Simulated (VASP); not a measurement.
Wanted: the native input for a VASP 6.6.1 run.

* Task: relaxation of cell and atoms
* Functional: LDA
* Potentials or basis: VASP PAW LDA potentials, release 64 (In_d)
* Cutoff: 600 eV
* k mesh: 19 × 19 × 17
* Occupations: fermi-dirac, width 0.08 eV
* Spin: no spin polarisation
* Target pressure: 410 GPa
* Dipole correction: no
* Further INCAR settings: ALGO = Normal; EDIFF = 1e-07; IBRION = 2; EDIFFG = -0.005; NSW = 32; ISIF = 3

The structure of In lies in POSCAR:

```
In
1.0
    2.3264157926      0.0000000000      0.0000000000
   -1.1632078963      2.0147351762      0.0000000000
    0.0000000000      0.0000000000      2.2296377588
In
1
Direct
    0.0000000000      0.0000000000      0.0000000000
```

This isn't the form of In at room conditions, which is tetragonal.

These files were run (other wordings do the same):

INCAR

```
SYSTEM = In
ALGO = Normal
EDIFF = 1E-7
EDIFFG = -0.005
ENCUT = 600
GGA = CA
IBRION = 2
ISIF = 3
ISMEAR = -1
LASPH = .TRUE.
LCHARG = .FALSE.
LREAL = .FALSE.
LWAVE = .FALSE.
NELM = 80
NSW = 32
PREC = Accurate
PSTRESS = 4100.0
SIGMA = 0.08
```

KPOINTS

```
k-points
0
G
  19 19 17
  0 0 0
```

Potentials or basis: VASP PAW LDA potentials, release 64 (In_d).

Run with:

```console
$ cat potpaw_LDA.64/In_d/POTCAR > POTCAR
$ mpirun -np 1 vasp_std > vasp.out
```

Results of the run:

```json
{"Relaxed volume": "10.49 Å³/atom", "Relaxed cell": "a = 2.329 Å, b = 2.329 Å, c = 2.233 Å, α = 90.00°, β = 90.00°, γ = 120.00°", "Space group after relaxing (to 0.1 Å)": "P6/mmm (No. 191)", "Energy change on relaxing (the run minimises the enthalpy)": "-109.3 meV/atom", "Ionic steps": "6", "Pressure after relaxing": "410.0 GPa", "Band gap on the k mesh": "zero (an odd number of electrons rules out a gap without spin polarisation)"}
```

Caveat: the cell is relaxed towards a set pressure, so the run minimises the enthalpy, not the energy; spin-orbit coupling is left out, which moves the levels of the heavy elements.

It took 3.6 min on 1 thread of Oxide Virtual Turin-like Processor, on a shared host, peak memory 0.13 GiB.
